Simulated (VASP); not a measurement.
# NaLa (Fm-3m) in VASP: single point with PBEsol

Aim: the single point of NaLa with PBEsol.

All numbers are computed with VASP 6.6.1; they aren't measurements. Logs are shortened: lines on timing, memory, paths and dates and some standing lists are left out, and cuts for length are marked.

## (1) The cell of the first run

It takes space group Fm-3m (No. 225, cubic). Conventional cell: a = 6.167 Å, b = 6.167 Å, c = 6.167 Å, α = 90.00°, β = 90.00°, γ = 90.00°. Na (site symmetry m-3m) has 6 La at 3.08 Å within 4.1 Å. La (site symmetry m-3m) has 6 Na at 3.08 Å within 4.1 Å.

## (2) Single point, PBEsol

POSCAR reads:

```
NaLa
1.0
    0.0000000000      3.0834310000      3.0834310000
    3.0834310000      0.0000000000      3.0834310000
    3.0834310000      3.0834310000      0.0000000000
Na La
1 1
Direct
    0.0000000000      0.0000000000      0.0000000000
    0.5000000000      0.5000000000      0.5000000000
```

INCAR.step1 reads:

```
SYSTEM = NaLa
  ALGO = Normal
  EDIFF = 1E-6
  ENCUT = 400
  GGA = PS
  GGA_COMPAT = .FALSE.
  ISIF = 2
  ISMEAR = -1
  LASPH = .TRUE.
  LCHARG = .TRUE.
  LMAXMIX = 6
  LORBIT = 11
  LREAL = .FALSE.
  LWAVE = .FALSE.
  NBANDS = 16
  NEDOS = 2001
  NELM = 200
  PREC = Accurate
  SIGMA = 0.0549
```

KPOINTS.step1 reads:

```
k-points
0
G
  9 9 9
  0 0 0
```

INCAR.step2 reads:

```
SYSTEM = NaLa
  ALGO = Normal
  EDIFF = 1E-6
  ENCUT = 400
  GGA = PS
  GGA_COMPAT = .FALSE.
  ICHARG = 11
  ISIF = 2
  ISMEAR = -5
  LASPH = .TRUE.
  LCHARG = .FALSE.
  LMAXMIX = 6
  LORBIT = 11
  LREAL = .FALSE.
  LWAVE = .FALSE.
  NBANDS = 16
  NEDOS = 2001
  NELM = 200
  PREC = Accurate
  SIGMA = 0.0549
```

KPOINTS.step2 reads:

```
k-points
0
G
  14 14 14
  0 0 0
```

Potentials or basis: VASP PAW PBE potentials, release 64 (Na_pv, La).

On the command line:

```
> cat potpaw_PBE.64/Na_pv/POTCAR potpaw_PBE.64/La/POTCAR > POTCAR
> cp INCAR.step1 INCAR
> cp KPOINTS.step1 KPOINTS
> mpirun -np 1 vasp_std > vasp.out
> cp INCAR.step2 INCAR
> cp KPOINTS.step2 KPOINTS
> mpirun -np 1 vasp_std > vasp.out
```

OUTCAR:

```text
SYSTEM = NaLa
   EDIFF = 1E-6
   ENCUT = 400
   GGA = PS
   ICHARG = 11
   ISIF = 2
   ISMEAR = -5
   LASPH = .TRUE.
   LORBIT = 11
   LREAL = .FALSE.
   NELM = 200
   PREC = Accurate

 ion  position               nearest neighbor table
   1  0.000  0.000  0.000-   2 3.08   2 3.08   2 3.08   2 3.08   2 3.08   2 3.08
   2  0.500  0.500  0.500-   1 3.08   1 3.08   1 3.08   1 3.08   1 3.08   1 3.08

  LATTYP: Found a face centered cubic cell.
 ALAT       =     6.1668620000

  Lattice vectors:

 A1 = (   0.0000000000,   3.0834310000,   3.0834310000)
 A2 = (   3.0834310000,   0.0000000000,   3.0834310000)
 A3 = (   3.0834310000,   3.0834310000,   0.0000000000)

Analysis of symmetry for initial positions (statically):
=====================================================================
 Subroutine PRICEL returns:
 Original cell was already a primitive cell.

 Routine SETGRP: Setting up the symmetry group for a
 face centered cubic supercell.

 Subroutine GETGRP returns: Found 48 space group operations
 (whereof 48 operations were pure point group operations)
 out of a pool of 48 trial point group operations.

The static configuration has the point symmetry O_h .

Analysis of symmetry for dynamics (positions and initial velocities):
=====================================================================
 Subroutine PRICEL returns:
 Original cell was already a primitive cell.

 Routine SETGRP: Setting up the symmetry group for a
 face centered cubic supercell.

 Subroutine GETGRP returns: Found 48 space group operations
 (whereof 48 operations were pure point group operations)
 out of a pool of 48 trial point group operations.

The dynamic configuration has the point symmetry O_h .

 Subroutine INISYM returns: Found 48 space group operations
 (whereof 48 operations are pure point group operations),
 and found     1 'primitive' translations

----------------------------------------------------------------------------------------

                                     Primitive cell

  volume of cell :      58.6317

  direct lattice vectors                    reciprocal lattice vectors
     0.000000000  3.083431000  3.083431000    -0.162157026  0.162157026  0.162157026
     3.083431000  0.000000000  3.083431000     0.162157026 -0.162157026  0.162157026
     3.083431000  3.083431000  0.000000000     0.162157026  0.162157026 -0.162157026

  length of vectors
     4.360629939  4.360629939  4.360629939     0.280864207  0.280864207  0.280864207
[... 90 lines left out ...]
   ISYM   =      2    0-nonsym 1-usesym 2-fastsym
   POTIM  = 0.5000    time-step for ionic-motion
   TEBEG  =    0.0;   TEEND  =   0.0 temperature during run
   PSTRESS=    0.0 pullay stress
   NELECT =      18.0000    total number of electrons
   NUPDOWN=      -1.0000    fix difference up-down
   EMIN   =  10.00;   EMAX   =-10.00  energy-range for DOS
   EFERMI =   0.00;   METHOD = LEGACY
   ISMEAR =    -5;   SIGMA  =   0.05  broadening in eV -4-tet -1-fermi 0-gaus
   EFERMI_NEDOS =   21; number of points for ismear=-14 and -15
   IALGO  =     38    algorithm
   IMIX   =      4    mixing-type and parameters
     AMIX     =   0.40;   BMIX     =  1.00
     AMIX_MAG =   1.60;   BMIX_MAG =  1.00
  volume/ion in A,a.u.               =      29.32       197.83
  Fermi-wavevector in a.u.,A,eV,Ry     =   1.104387  2.086990 16.594638  1.219671
  Thomas-Fermi vector in A             =   2.240859
   LORBIT       =     11    0 simple, 1 ext, 2 COOP (PROOUT), +10 PAW based schemes
   GGA     = PS    functional components
   LHFCALC =     F    Hartree Fock is set to
   AEXX    =    0.0000 exact exchange contribution
   IVDW    =     0    specifies the selected vdW correction
   LEPSILON=     F    determine dielectric tensor
   LRPA    =     F    only Hartree local field effects (RPA)
 non-spin polarized calculation
 Fermi weights with tetrahedron method with Bloechl corrections
  energy-cutoff  :      400.00
  volume of cell :       58.63
 maximum number of plane-waves:      1090

 number of electron      17.9999980 magnetization

 Free energy of the ion-electron system (eV)
  ---------------------------------------------------
  ext. energy  EPLUGINS =         0.00000000
  ---------------------------------------------------
  free energy    TOTEN  =        -5.00933125 eV

  energy without entropy =       -5.00933125  energy(sigma->0) =       -5.00933125

 E-fermi :   5.7070     XC(G=0):  -9.1520

 val. band max:        5.7084271584   @ k =  -0.3571   0.1429   0.0000
 cond. band min:       5.6968367665   @ k =   0.5000   0.3571   0.1429
 fundamental gap:     -0.0115903919
 Fermi energy:         5.7069836917

 k-point     1 :       0.0000    0.0000    0.0000
  band No.  band energies     occupation
      1     -27.4957      2.00000
      2     -18.7893      2.00000
      3     -18.7893      2.00000
      4     -18.7893      2.00000
      5     -10.9893      2.00000
      6     -10.9893      2.00000
[... 433 lines left out ...]
      3     -18.7908      2.00000
      4     -18.7868      2.00000
      5     -11.1876      2.00000
      6     -11.0417      2.00000
[... 8 lines left out ...]
     15       7.2633      0.00000
     16       7.3112      0.00000

 [... further k-points ...]

------------------------ aborting loop because EDIFF is reached ----------------------------------------

  FORCE on cell =-STRESS in cart. coord.  units (eV):
  Direction    XX          YY          ZZ          XY          YZ          ZX
  --------------------------------------------------------------------------------------
  -------------------------------------------------------------------------------------
  Total        2.2326680      2.2326680      2.2326680     -0.0000000     -0.0000000      0.0000000
  in kB       61.0101404     61.0101404     61.0101404     -0.0000000     -0.0000000      0.0000000
  external PRESSURE =      61.0101404 kB  Pullay stress =       0.0000000 kB

 VOLUME and BASIS-vectors are now :
 -----------------------------------------------------------------------------
  energy-cutoff  :      400.00
  volume of cell :       58.63
      direct lattice vectors                 reciprocal lattice vectors
     0.000000000  3.083431000  3.083431000    -0.162157026  0.162157026  0.162157026
     3.083431000  0.000000000  3.083431000     0.162157026 -0.162157026  0.162157026
     3.083431000  3.083431000  0.000000000     0.162157026  0.162157026 -0.162157026

 POSITION                                       TOTAL-FORCE (eV/Angst)
 -----------------------------------------------------------------------------------
      0.00000      0.00000      0.00000         0.000000     -0.000000      0.000000
      3.08343      3.08343      3.08343        -0.000000      0.000000     -0.000000
 -----------------------------------------------------------------------------------
    total drift:                                0.000000      0.000000      0.000000

  FREE ENERGIE OF THE ION-ELECTRON SYSTEM (eV)
  ---------------------------------------------------
  free  energy   TOTEN  =        -5.0093312477 eV

  energy  without entropy=       -5.0093312477  energy(sigma->0) =       -5.00933125

 total charge

# of ion       s       p       d       f       tot
--------------------------------------------------
    1        0.213   5.983   0.000   0.000   6.197
    2        2.074   5.569   0.854   0.058   8.555
--------------------------------------------------
tot          2.288  11.552   0.854   0.058  14.752
```

OUTCAR.step1:

```text
SYSTEM = NaLa
   EDIFF = 1E-6
   ENCUT = 400
   GGA = PS
   ISIF = 2
   ISMEAR = -1
   LASPH = .TRUE.
   LORBIT = 11
   LREAL = .FALSE.
   NELM = 200
[... 677 lines left out ...]
    total drift:                                0.000000      0.000000      0.000000

  FREE ENERGIE OF THE ION-ELECTRON SYSTEM (eV)
  ---------------------------------------------------
  free  energy   TOTEN  =        -5.0272338052 eV

  energy  without entropy=       -4.9918917889  energy(sigma->0) =       -5.00956280

 total charge

# of ion       s       p       d       f       tot
--------------------------------------------------
    1        0.211   5.985   0.000   0.000   6.196
    2        2.075   5.569   0.853   0.060   8.557
--------------------------------------------------
tot          2.286  11.553   0.853   0.060  14.752
```

Run time: 84 s. Hardware: 1 thread of Intel Xeon 8481C, shared host; peak memory 0.21 GiB.

Results:

| Item | Value |
| --- | --- |
| Valence electrons inside the program's atomic spheres | Na 6.20; La 8.55 |

Caveat: the PAW data sets were made with another functional, which shifts forces and pressure a little; spin-orbit coupling is left out, which moves the levels of the heavy elements.
